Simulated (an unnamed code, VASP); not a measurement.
# Mo: VASP beside the unnamed code

Contents of POSCAR:

```
Mo
1.0
    2.6944777412      0.0000000000      0.0000000000
   -1.3472388706      2.3334861739      0.0000000000
    0.0000000000      0.0000000000      2.5168529895
Mo
1
Direct
    0.0000000000      0.0000000000      0.5000000000
```

Contents of INCAR.step1:

```
  PREC = Accurate
  ENCUT = 520
  ISMEAR = 0
  SIGMA = 0.15
  LREAL = F
  LASPH = T
  NELM = 100
  NBANDS = 13
  GGA = PE
  ALGO = Normal
  EDIFF = 1E-4
  LWAVE = T
  LCHARG = F
```

Contents of INCAR.step2:

```
  PREC = Accurate
  ENCUT = 520
  EDIFF = 1E-6
  ISMEAR = 0
  SIGMA = 0.15
  LREAL = F
  LASPH = T
  NELM = 100
  ALGO = Normal
  ISIF = 2
  LWAVE = F
  LCHARG = F
  METAGGA = R2SCAN
  LMIXTAU = T
  NBANDS = 13
  ISTART = 1
```

Contents of KPOINTS:

```
regular mesh
0
Gamma
  18 18 18
```

Input for the unnamed code:

```yaml
crystal:
  lattice:
    - [2.6944777412, 0.0, 0.0]
    - [-1.3472388706, 2.3334861739, 0.0]
    - [0.0, 0.0, 2.5168529895]
  atoms:
    - { symbol: Mo, position: [0.0, 0.0, 0.5] }
basis:
  ecutwfc: 500
kpoints:
  mp_grid: { grid: [18, 18, 18] }
hamiltonian:
  xc: r2scan
scf:
  occupations: { method: gaussian, width: 0.15 }
output:
  forces: true
  stress: true
  eigenvalues: true
  write_density: true
  write_potential: true
  elf: true
  volumetric_format: npy
```

Change from the starting cell: strain -0.015 along x and y, -0.015 along z, atoms carried along.

Alike in both runs: task single point; functional r2SCAN; k mesh 18 × 18 × 18; occupations gaussian, width 0.15 eV; no spin polarisation.

|  | VASP | unnamed code |
| --- | --- | --- |
| version | VASP 6.6.1 | unnamed code |
| potentials or method | VASP PAW PBE potentials, release 64 (Mo_sv) | scalar-relativistic, plane waves, PAW |
| plane-wave cutoff (eV) | 520 | 500 |
| valence electrons in the cell | 14 | 14 |

The unnamed code gave:

| Quantity | Value |
| --- | --- |
| gap on the k mesh at the Fermi level (eV) | none |
| pressure (GPa) | 11.6 |
| traceless stress, the component that is largest in VASP (GPa) | -3.99 |

Question: Which values does VASP return?

Answer: gap on the k mesh at the Fermi level (eV): none; pressure (GPa): 12.9; traceless stress, the component that is largest in VASP (GPa): -3.81.

VASP's potentials were made for PBE, not for r2SCAN. A gap of «none» marks a metal or a gap that the smearing closes. With one functional, cell and mesh, what is left measures potentials, basis and numerics.

How long it took:

|  | VASP | unnamed code |
| --- | --- | --- |
| wall time | not given | 17 s |
| run on | 1 core | 1 thread |
| processor | Intel Xeon 6975P-C (Granite Rapids) | AMD EPYC 7R43 (Zen 3) |
| launch command | `mpirun -np 1 vasp_std > vasp.out` | `dft run input.yaml --threads 1 --pin off --max-ram 2560MiB --backend cpu --events-out ev --progress --plain --runs-dir out` |

Each time is that of a single run on a host shared with other jobs, which can slow it. A run may also have computed things that aren't shown. The unnamed code was a development build.
